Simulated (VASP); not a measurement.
Input of a VASP 6.6.1 run:

Contents of INCAR:

```
SYSTEM = Ni
  PREC = Accurate
  ENCUT = 600
  EDIFF = 1E-7
  ISMEAR = -1
  SIGMA = 0.1
  LREAL = .FALSE.
  LASPH = .TRUE.
  NELM = 120
  ALGO = Normal
  ISIF = 3
  LWAVE = .FALSE.
  LCHARG = .FALSE.
  GGA = PS
  IBRION = 2
  NSW = 80
  EDIFFG = -0.01
  GGA_COMPAT = .FALSE.
  NELMIN = 4
```

Contents of KPOINTS:

```
Automatic mesh
0
G
  6 6 6
  0 0 0
```

Contents of POSCAR:

```
Ni
1.0
    4.4398105893      0.0000000000      0.0000000000
    0.0000000000      4.4398105893      0.0000000000
    0.0000000000      0.0000000000      4.4398105893
Ni
8
Direct
    0.0000000000      0.0000000000      0.0000000000
    0.5000000000      0.5000000000      0.5000000000
    0.2500000000      0.0000000000      0.5000000000
    0.7500000000      0.0000000000      0.5000000000
    0.5000000000      0.2500000000      0.0000000000
    0.5000000000      0.7500000000      0.0000000000
    0.0000000000      0.5000000000      0.2500000000
    0.0000000000      0.5000000000      0.7500000000
```

Potentials or basis: VASP PAW PBE potentials, release 64 (Ni).

Run with:

```bash
$ cat potpaw_PBE.64/Ni/POTCAR > POTCAR
$ mpirun -np 1 vasp_std > vasp.out
```

Problem. Estimate the band gap on the k mesh.

Solution. Zero (band 40 reaches 9.49 eV, above the bottom of band 41 at 9.34 eV).

Problem. What does it give for the space group after relaxing (to 0.05 Å)?

Solution. Pm-3n (No. 223).

Problem. What does it give for the relaxed cell?

Solution. a = 4.390 Å, b = 4.390 Å, c = 4.390 Å, α = 90.00°, β = 90.00°, γ = 90.00°.

Problem. Estimate the relaxed volume.

Solution. 10.58 Å³/atom.

Step by step:
```
step  energy change (eV)  largest force (eV/Å)  pressure (GPa)  volume (Å³)
   1              0.0000                0.0000           -6.78        87.52
   2              0.0039                0.0000            8.01        81.78
   3             -0.0641                0.0000           -0.01        84.61
```

Caveat: the PAW data sets were made with another functional, which shifts forces and pressure a little; the run has no spin polarisation. Spin polarisation is off, so any magnetic state and its effect on volume and gap are missing.

Timing: the PBEsol cell relaxation behind this (8 atoms in its input) took 4.2 min (wall time) on one MPI rank of Intel Xeon Platinum 8488C (Sapphire Rapids). The host was shared with other jobs.
